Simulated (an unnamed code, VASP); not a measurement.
## SnO: VASP beside the unnamed code

The input INCAR:

```
SYSTEM = SnO
PREC     = Accurate       ! precision mode
ENCUT    = 520            ! plane-wave cutoff, eV
EDIFF    = 1E-6           ! SCF threshold, eV
ISMEAR   = 0              ! smearing method
SIGMA    = 0.05           ! smearing width, eV
LREAL    = .FALSE.        ! projectors in reciprocal space
LASPH    = .TRUE.         ! aspherical terms in the spheres
NELM     = 120            ! most SCF steps
ALGO     = Normal         ! electronic algorithm
ISIF     = 2              ! what is computed and relaxed
LWAVE    = .FALSE.        ! write WAVECAR
LCHARG   = .FALSE.        ! write CHGCAR
LDIPOL   = .TRUE.       
IDIPOL   = 3            
DIPOL    = 0.5 0.5 0.399
GGA      = PE             ! functional
IVDW     = 12             ! dispersion correction
NBANDS   = 50             ! bands
GGA_COMPAT= .FALSE.      
NELMDL   = -8
```

Contents of KPOINTS:

```
regular mesh
0
G
  7 7 1
  0 0 0
```

POSCAR

```
SnO
1.0
    3.8201713480      0.0000000000      0.0000000000
    0.0000000000      3.8201713480      0.0000000000
    0.0000000000      0.0000000000     22.2260704682
Sn O
4 4
Direct
    0.5000000000      0.0000000000      0.2024649389
    0.0000000000      0.5000000000      0.3087831132
    0.2500000000      0.7500000000      0.4887519478
   -0.2500000000      1.2500000000      0.5950701221
    0.0000000000      0.0000000000      0.2556240261
    0.5000000000      0.5000000000      0.2556240261
   -0.2500000000      0.7500000000      0.5419110350
    0.2500000000      1.2500000000      0.5419110350
```

Input for the unnamed code:

```yaml
crystal:
  lattice:
    - [3.820171348, 0.0, 0.0]
    - [0.0, 3.820171348, 0.0]
    - [0.0, 0.0, 22.2260704682]
  atoms:
    - { symbol: Sn, position: [0.5, 0.0, 0.2024649389] }
    - { symbol: O, position: [0.0, 0.0, 0.2556240261] }
    - { symbol: O, position: [0.5, 0.5, 0.2556240261] }
    - { symbol: Sn, position: [0.0, 0.5, 0.3087831132] }
    - { symbol: Sn, position: [0.25, 0.75, 0.4887519478] }
    - { symbol: O, position: [-0.25, 0.75, 0.541911035] }
    - { symbol: O, position: [0.25, 1.25, 0.541911035] }
    - { symbol: Sn, position: [-0.25, 1.25, 0.5950701221] }
basis:
  ecutwfc: 420
kpoints:
  mp_grid: { grid: [7, 7, 1] }
hamiltonian:
  xc: pbe
  pseudopotentials: { kind: paw, paw: { folder: soft_1 } }
  dispersion: d3bj
scf:
  occupations: { method: gaussian, width: 0.05 }
output:
  forces: true
  eigenvalues: true
efield:
  axis: 3
  dipole_correction: true
  ramp_width: 0.04
```

Alike in both runs: task single point; functional PBE; dispersion D3(BJ); k mesh 7 × 7 × 1; occupations gaussian, width 0.05 eV; no spin polarisation.

|  | VASP | unnamed code |
| --- | --- | --- |
| version | VASP 6.6.1 | unnamed code |
| potentials or method | VASP PAW PBE potentials, release 64 (Sn_d, O) | scalar-relativistic, plane waves, PAW |
| plane-wave cutoff (eV) | 520 | 420 |
| valence electrons in the cell | 80 | 80 |

|  | VASP | unnamed code | unnamed code less VASP |
| --- | --- | --- | --- |
| gap on the k mesh at the Fermi level (eV) | 2.46 | 2.47 | +0.009 |
| least direct gap on the mesh (eV) | 2.52 | 2.57 | +0.043 |
| rms of the force components (eV/Å) | 0.041 | 0.020 | -0.0217 |

Cost of the runs:

|  | VASP | unnamed code |
| --- | --- | --- |
| wall time | not given | 24 s |
| run on | 1 core | 1 thread |
| processor | virtual AMD Turin | Arm Neoverse V2 |
| launch command | `mpirun -np 1 vasp_std > vasp.out` | `dft run input.yaml --threads 1 --pin off --max-ram 3072MiB --backend cpu --events-out ev --progress --plain --runs-dir out` |

Each time is that of a single run on a shared host, so it is rough. A time includes anything else that the run computed. The unnamed code was a development build. These times show the scale of the cost.
